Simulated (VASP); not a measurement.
# Ba3Ti4O11 in VASP: single point with r2SCAN

Aim: the single point of Ba3Ti4O11 with r2SCAN.

Program: VASP 6.6.1. These are calculated values, not measurements. Logs are shortened: lines on timing, memory, paths and dates and some standing lists are left out, and cuts for length are marked.

## (1) The cell of the first run

The cell holds a slab with vacuum, 18 atoms: a = 3.970 Å, b = 3.970 Å, c = 26.910 Å, α = 90.00°, β = 90.00°, γ = 90.00°.

## (2) Single point, r2SCAN

POSCAR

```
Ba3Ti4O11
1.0
    3.9698624749      0.0000000000      0.0000000000
    0.0000000000      3.9698624749      0.0000000000
    0.0000000000      0.0000000000     26.9096649063
Ti O Ba
4 11 3
Direct
    0.5000000000      0.5000000000      0.2787102711
    0.5000000000      0.5000000000      0.4262367570
    0.5000000000      0.5000000000      0.5737632430
    0.5000000000      0.5000000000      0.7212897289
    0.5000000000      0.0000000000      0.2787102711
    0.0000000000      0.5000000000      0.2787102711
    0.5000000000      0.5000000000      0.3524735140
    0.5000000000      0.0000000000      0.4262367570
    0.0000000000      0.5000000000      0.4262367570
    0.5000000000      0.5000000000      0.5000000000
    0.5000000000      0.0000000000      0.5737632430
    0.0000000000      0.5000000000      0.5737632430
    0.5000000000      0.5000000000      0.6475264860
    0.5000000000      0.0000000000      0.7212897289
    0.0000000000      0.5000000000      0.7212897289
    0.0000000000      0.0000000000      0.3524735140
    0.0000000000      0.0000000000      0.5000000000
    0.0000000000      0.0000000000      0.6475264860
```

INCAR.step1

```
SYSTEM = Ba3Ti4O11
ALGO = Normal
DIPOL = 0.5 0.5 0.500
EDIFF = 1E-4
ENCUT = 520
GGA = PE
IDIPOL = 3
ISMEAR = 0
LASPH = .TRUE.
LCHARG = .FALSE.
LDIPOL = .TRUE.
LREAL = Auto
LWAVE = .TRUE.
NBANDS = 87
NELM = 60
PREC = Accurate
SIGMA = 0.05
```

INCAR.step2

```
SYSTEM = Ba3Ti4O11
ALGO = Normal
DIPOL = 0.5 0.5 0.500
EDIFF = 1E-6
ENCUT = 520
IDIPOL = 3
ISIF = 2
ISMEAR = 0
ISTART = 1
LASPH = .TRUE.
LCHARG = .FALSE.
LDIPOL = .TRUE.
LMIXTAU = .TRUE.
LREAL = Auto
LWAVE = .FALSE.
METAGGA = R2SCAN
NBANDS = 87
NELM = 60
PREC = Accurate
SIGMA = 0.05
```

KPOINTS

```
Automatic mesh
0
Gamma
  7 7 1
  0.5 0.5 0
```

Potentials or basis: VASP PAW PBE potentials, release 64 (Ti_sv, O, Ba_sv).

On the command line:

```
$ cat potpaw_PBE.64/Ti_sv/POTCAR potpaw_PBE.64/O/POTCAR potpaw_PBE.64/Ba_sv/POTCAR > POTCAR
$ cp INCAR.step1 INCAR
$ mpirun -np 1 vasp_std > vasp.out
$ cp INCAR.step2 INCAR
$ mpirun -np 1 vasp_std > vasp.out
```

OUTCAR:

```text
SYSTEM = Ba3Ti4O11
   EDIFF = 1E-6
   ENCUT = 520
   ISIF = 2
   ISMEAR = 0
   ISTART = 1
   LASPH = .TRUE.
   LREAL = Auto
   METAGGA = R2SCAN
   NELM = 60
   PREC = Accurate

 ion  position               nearest neighbor table
   1  0.500  0.500  0.279-   5 1.98   6 1.98   5 1.98   6 1.98   7 1.98  16 3.44  16 3.44  16 3.44
                            16 3.44
   2  0.500  0.500  0.426-   8 1.98   9 1.98   8 1.98   9 1.98   7 1.98  10 1.98  16 3.44  16 3.44
                            16 3.44  16 3.44  17 3.44  17 3.44  17 3.44  17 3.44
   3  0.500  0.500  0.574-  11 1.98  12 1.98  11 1.98  12 1.98  13 1.98  10 1.98  18 3.44  18 3.44
                            18 3.44  18 3.44  17 3.44  17 3.44  17 3.44  17 3.44
   4  0.500  0.500  0.721-  14 1.98  15 1.98  14 1.98  15 1.98  13 1.98  18 3.44  18 3.44  18 3.44
                            18 3.44
   5  0.500  0.000  0.279-   1 1.98   1 1.98  16 2.81  16 2.81
   6  0.000  0.500  0.279-   1 1.98   1 1.98  16 2.81  16 2.81
   7  0.500  0.500  0.352-   1 1.98   2 1.98  16 2.81  16 2.81  16 2.81  16 2.81
   8  0.500  0.000  0.426-   2 1.98   2 1.98  16 2.81  16 2.81  17 2.81  17 2.81
   9  0.000  0.500  0.426-   2 1.98   2 1.98  16 2.81  16 2.81  17 2.81  17 2.81
  10  0.500  0.500  0.500-   2 1.98   3 1.98  17 2.81  17 2.81  17 2.81  17 2.81
  11  0.500  0.000  0.574-   3 1.98   3 1.98  18 2.81  18 2.81  17 2.81  17 2.81
  12  0.000  0.500  0.574-   3 1.98   3 1.98  18 2.81  18 2.81  17 2.81  17 2.81
  13  0.500  0.500  0.648-   4 1.98   3 1.98  18 2.81  18 2.81  18 2.81  18 2.81
  14  0.500  0.000  0.721-   4 1.98   4 1.98  18 2.81  18 2.81
  15  0.000  0.500  0.721-   4 1.98   4 1.98  18 2.81  18 2.81
  16  0.000  0.000  0.352-   7 2.81   7 2.81   7 2.81   7 2.81   6 2.81   5 2.81   5 2.81   6 2.81
                             8 2.81   9 2.81   8 2.81   9 2.81   1 3.44   1 3.44   1 3.44   1 3.44
  17  0.000  0.000  0.500-  10 2.81  10 2.81  10 2.81  10 2.81  12 2.81   9 2.81   9 2.81  12 2.81
                             8 2.81   8 2.81  11 2.81  11 2.81   2 3.44   3 3.44   3 3.44   3 3.44
  18  0.000  0.000  0.648-  13 2.81  13 2.81  13 2.81  13 2.81  15 2.81  15 2.81  14 2.81  14 2.81
                            11 2.81  12 2.81  12 2.81  11 2.81   4 3.44   4 3.44   4 3.44   4 3.44

  LATTYP: Found a simple tetragonal cell.
 ALAT       =     3.9698624749
 C/A-ratio  =     6.7784879392

  Lattice vectors:

 A1 = (   3.9698624749,   0.0000000000,   0.0000000000)
 A2 = (   0.0000000000,   3.9698624749,   0.0000000000)
 A3 = (   0.0000000000,   0.0000000000,  26.9096649063)

Analysis of symmetry for initial positions (statically):
=====================================================================
 Subroutine PRICEL returns:
 Original cell was already a primitive cell.

 Routine SETGRP: Setting up the symmetry group for a
 simple tetragonal supercell.

 Subroutine GETGRP returns: Found 16 space group operations
 (whereof 16 operations were pure point group operations)
 out of a pool of 16 trial point group operations.

The static configuration has the point symmetry D_4h.

Analysis of symmetry for dynamics (positions and initial velocities):
=====================================================================
 Subroutine PRICEL returns:
 Original cell was already a primitive cell.

 Routine SETGRP: Setting up the symmetry group for a
 simple tetragonal supercell.

 Subroutine GETGRP returns: Found 16 space group operations
 (whereof 16 operations were pure point group operations)
 out of a pool of 16 trial point group operations.

The dynamic configuration has the point symmetry D_4h.

 Subroutine INISYM returns: Found 16 space group operations
 (whereof 16 operations are pure point group operations),
 and found     1 'primitive' translations

----------------------------------------------------------------------------------------

                                     Primitive cell

  volume of cell :     424.0912

  direct lattice vectors                    reciprocal lattice vectors
     3.969862475  0.000000000  0.000000000     0.251897895  0.000000000  0.000000000
     0.000000000  3.969862475  0.000000000     0.000000000  0.251897895  0.000000000
     0.000000000  0.000000000 26.909664906     0.000000000  0.000000000  0.037161369

  length of vectors
     3.969862475  3.969862475 26.909664906     0.251897895  0.251897895  0.037161369

  position of ions in fractional coordinates (direct lattice)
     0.500000000  0.500000000  0.278710271
     0.500000000  0.500000000  0.426236757
     0.500000000  0.500000000  0.573763243
     0.500000000  0.500000000  0.721289729
     0.500000000  0.000000000  0.278710271
     0.000000000  0.500000000  0.278710271
[... 54 lines left out ...]

 Subroutine IBZKPT returns following result:
 ===========================================

 Found     10 irreducible k-points:

 Following reciprocal coordinates:
            Coordinates               Weight
  0.071429  0.071429  0.000000      4.000000
  0.214286  0.071429  0.000000      8.000000
  0.357143  0.071429  0.000000      8.000000
  0.500000  0.071429  0.000000      4.000000
  0.214286  0.214286  0.000000      4.000000
  0.357143  0.214286  0.000000      8.000000
  0.500000  0.214286  0.000000      4.000000
  0.357143  0.357143  0.000000      4.000000
  0.500000  0.357143  0.000000      4.000000
  0.500000  0.500000  0.000000      1.000000
   k-points           NKPTS =     10   k-points in BZ     NKDIM =     10   number of bands    NBANDS=     87
   number of dos      NEDOS =    301   number of ions     NIONS =     18
   total plane-waves  NPLWV = 180000
   dimension x,y,z NGX =    30 NGY =   30 NGZ =  200
   dimension x,y,z NGXF=    60 NGYF=   60 NGZF=  400
   ions per type =               4  11   3
   NGX,Y,Z   is equivalent  to a cutoff of  12.56, 12.56, 12.36 a.u.
   NGXF,Y,Z  is equivalent  to a cutoff of  25.13, 25.13, 24.71 a.u.
 SYSTEM =  Ba3Ti4O11
   PREC   = accura    normal or accurate (medium, high low for compatibility)
   ISTART =      1    job   : 0-new  1-cont  2-samecut
   ICHARG =      0    charge: 1-file 2-atom 10-const
   ISPIN  =      1    spin polarized calculation?
   LNONCOLLINEAR =      F non collinear calculations
   LSORBIT =      F    spin-orbit coupling
   LASPH  =      T    aspherical Exc in radial PAW
   ENCUT  =  520.0 eV  38.22 Ry    6.18 a.u.   7.38  7.38 50.03*2*pi/ulx,y,z
   NELM   =     60;   NELMIN=  2; NELMDL=  0     # of ELM steps
   EDIFF  = 0.1E-05   stopping-criterion for ELM
   LREAL  =      T    real-space projection
   EDIFFG = 0.1E-04   stopping-criterion for IOM
   NSW    =      0    number of steps for IOM
   IBRION =     -1    ionic relax: 0-MD 1-quasi-New 2-CG
   NFREE  =      0    steps in history (QN), initial steepest desc. (CG)
   ISIF   =      2    stress and relaxation
   ISYM   =      2    0-nonsym 1-usesym 2-fastsym
   POTIM  = 0.5000    time-step for ionic-motion
   TEBEG  =    0.0;   TEEND  =   0.0 temperature during run
   PSTRESS=    0.0 pullay stress
   NELECT =     144.0000    total number of electrons
   NUPDOWN=      -1.0000    fix difference up-down
   EMIN   =  10.00;   EMAX   =-10.00  energy-range for DOS
   EFERMI =   0.00;   METHOD = LEGACY
   ISMEAR =     0;   SIGMA  =   0.05  broadening in eV -4-tet -1-fermi 0-gaus
   EFERMI_NEDOS =   21; number of points for ismear=-14 and -15
   IALGO  =     38    algorithm
   IMIX   =      4    mixing-type and parameters
     AMIX     =   0.40;   BMIX     =  1.00
     AMIX_MAG =   1.60;   BMIX_MAG =  1.00
  volume/ion in A,a.u.               =      23.56       158.99
  Fermi-wavevector in a.u.,A,eV,Ry     =   1.142113  2.158282 17.747755  1.304423
  Thomas-Fermi vector in A             =   2.278812
   LORBIT       =      0    0 simple, 1 ext, 2 COOP (PROOUT), +10 PAW based schemes
   METAGGA = R2SCAN    functional components
   LHFCALC =     F    Hartree Fock is set to
   AEXX    =    0.0000 exact exchange contribution
   IVDW    =     0    specifies the selected vdW correction
   LEPSILON=     F    determine dielectric tensor
   LRPA    =     F    only Hartree local field effects (RPA)
 non-spin polarized calculation
 Gauss-broadening in eV      SIGMA  =   0.05
  energy-cutoff  :      520.00
  volume of cell :      424.09
 maximum number of plane-waves:     11499
 NGX is ok and might be reduce to    30

 dipolmoment           0.000000      0.000000     -0.000000 electrons x Angstroem

 number of electron     143.9999945 magnetization

 dipolmoment           0.000000      0.000000      0.000000 electrons x Angstroem

 Free energy of the ion-electron system (eV)
  ---------------------------------------------------
  ext. energy  EPLUGINS =         0.00000000
  ---------------------------------------------------
  free energy    TOTEN  =      -254.64003640 eV

  energy without entropy =     -254.64003640  energy(sigma->0) =     -254.64003640

 E-fermi :   0.1886     XC(G=0):  -6.6987

 val. band max:       -0.1241381712   @ k =   0.5000   0.5000   0.0000
 cond. band min:       1.3122807158   @ k =   0.0714   0.0714   0.0000
 fundamental gap:      1.4364188869
 Fermi energy:         0.1886143388

 k-point     1 :       0.0714    0.0714    0.0000
  band No.  band energies     occupation
      1     -59.8397      2.00000
      2     -59.8397      2.00000
      3     -59.8335      2.00000
      4     -59.8328      2.00000
      5     -35.1844      2.00000
      6     -35.1839      2.00000
[... 859 lines left out ...]
     83       3.5415      0.00000
     84       3.5886      0.00000
 [bands above 84 left out]

------------------------ aborting loop because EDIFF is reached ----------------------------------------

 vacuum level on the upper side and lower side of the slab       (xc-potential included)        -0.051        -0.051

  FORCE on cell =-STRESS in cart. coord.  units (eV):
  Direction    XX          YY          ZZ          XY          YZ          ZX
  --------------------------------------------------------------------------------------
  -------------------------------------------------------------------------------------
  Total       -3.1080498     -3.1080498      0.7519267      0.0000000      0.0000000     -0.0000000
  in kB      -11.7419261    -11.7419261      2.8407097      0.0000000      0.0000000     -0.0000000
  external PRESSURE =      -6.8810475 kB  Pullay stress =       0.0000000 kB

 VOLUME and BASIS-vectors are now :
 -----------------------------------------------------------------------------
  energy-cutoff  :      520.00
  volume of cell :      424.09
      direct lattice vectors                 reciprocal lattice vectors
     3.969862475  0.000000000  0.000000000     0.251897895  0.000000000  0.000000000
     0.000000000  3.969862475  0.000000000     0.000000000  0.251897895  0.000000000
     0.000000000  0.000000000 26.909664906     0.000000000  0.000000000  0.037161369

 POSITION                                       TOTAL-FORCE (eV/Angst)
 -----------------------------------------------------------------------------------
      1.98493      1.98493      7.50000        -0.000000     -0.000000      2.147349
      1.98493      1.98493     11.46989        -0.000000      0.000000      0.135438
      1.98493      1.98493     15.43978         0.000000     -0.000000     -0.135438
      1.98493      1.98493     19.40966        -0.000000      0.000000     -2.147349
      1.98493      0.00000      7.50000        -0.000000      0.000000     -0.613387
      0.00000      1.98493      7.50000         0.000000     -0.000000     -0.613387
[... 10 lines left out ...]
      0.00000      0.00000     13.45483        -0.000000     -0.000000     -0.000000
      0.00000      0.00000     17.42472        -0.000000     -0.000000      0.818995
 -----------------------------------------------------------------------------------
    total drift:                                0.000000      0.000000      0.000000

  FREE ENERGIE OF THE ION-ELECTRON SYSTEM (eV)
  ---------------------------------------------------
  free  energy   TOTEN  =      -254.6400363972 eV

  energy  without entropy=     -254.6400363972  energy(sigma->0) =     -254.64003640

 vacuum level on the upper side and lower side of the slab         4.898         4.898
```

It took 23 min on 1 thread of Intel Xeon 6975P-C (Granite Rapids), shared host; peak memory 0.61 GiB.

Results:

| Item | Value |
| --- | --- |
| Free energy | -254.6400 eV |
| Largest force | 2.147 eV/Å |
| Band gap on the k mesh | 1.44 eV (least direct gap 2.20 eV) |

Forces in eV/Å, atoms in the order of the input:
```
Ti   0.000  0.000  2.147
Ti   0.000  0.000  0.135
Ti   0.000  0.000 -0.135
Ti   0.000  0.000 -2.147
O    0.000  0.000 -0.613
O    0.000  0.000 -0.613
O    0.000  0.000 -0.833
O    0.000  0.000  0.058
O    0.000  0.000  0.058
O    0.000  0.000  0.000
O    0.000  0.000 -0.058
O    0.000  0.000 -0.058
O    0.000  0.000  0.833
O    0.000  0.000  0.613
O    0.000  0.000  0.613
Ba   0.000  0.000 -0.819
Ba   0.000  0.000  0.000
Ba   0.000  0.000  0.819
```

Levels at points of the mesh, in eV from the valence-band top:
| k point | band 69 | band 70 | band 71 | band 72 | band 73 | band 74 | band 75 | band 76 |
| --- | --- | --- | --- | --- | --- | --- | --- | --- |
| (0.50, 0.50, 0.00) | -0.96 | -0.91 | 0.00 | 0.00 | 3.13 | 3.13 | 3.28 | 3.28 |

Caveat: the PAW data sets were made with another functional, which shifts forces and pressure a little; spin-orbit coupling is left out, which moves the levels of the heavy elements.
